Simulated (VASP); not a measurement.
Runs of VASP 6.6.1 on HfTi2Si2. The structure is that of space group P4/mmm (No. 123), or close to it. The cells are those of the table. The cell was generated, and may not be a known phase.

```csv
task,cell,k mesh,cutoff (eV),gap on the mesh (eV),pressure (GPa),relaxed volume (Å³/atom)
relaxation of cell and atoms,"relaxed from a = 4.472, b = 4.472, c = 4.122 Å, 5 atoms",4 × 4 × 4,600,none,-0.1,26.36
single point,"a = 4.472, b = 4.472, c = 4.122 Å, 5 atoms",4 × 4 × 4,520,none,(a),-
single point,"a = 5.116, b = 5.116, c = 5.064 Å, 5 atoms",8 × 8 × 8,520,none,0.0,-
relaxation of cell and atoms,"relaxed from a = 5.098, b = 5.098, c = 5.069 Å, 5 atoms",8 × 8 × 8,600,none,0.0,26.51
single point,"a = 5.098, b = 5.098, c = 5.069 Å, 5 atoms",4 × 4 × 4,520,none,0.0,-
```

Alike in all rows: level PBE; potentials or basis VASP PAW PBE potentials, release 64 (Hf_pv, Ti_sv, Si); no spin polarisation; smearing gaussian 0.1 eV.

Task: Estimate the missing entries.

Result: (a) 64.3.

Caveats: some runs use coarse meshes; spin-orbit coupling is left out, which moves the levels of the heavy elements; the volume moved by over 15 % at a fixed basis, so the end points are rough (at least some runs).

A k mesh can miss the band edges, and the runs leave out spin-orbit coupling on Hf.

A gap of «none» marks levels without a gap at the run's occupations.

Wall-clock times with 5 atoms in the input: PBE single point (3 runs), 21 s to 7.7 min each; PBE cell relaxation (2 runs), 2.3 to 27 min each. They ran on one MPI rank of Intel Xeon 6975P-C (Granite Rapids). Launch command: `mpirun -np 1 vasp_std > vasp.out`. The times give a sense of scale, and aren't a controlled comparison. The hosts were shared with other jobs, which can slow a run.
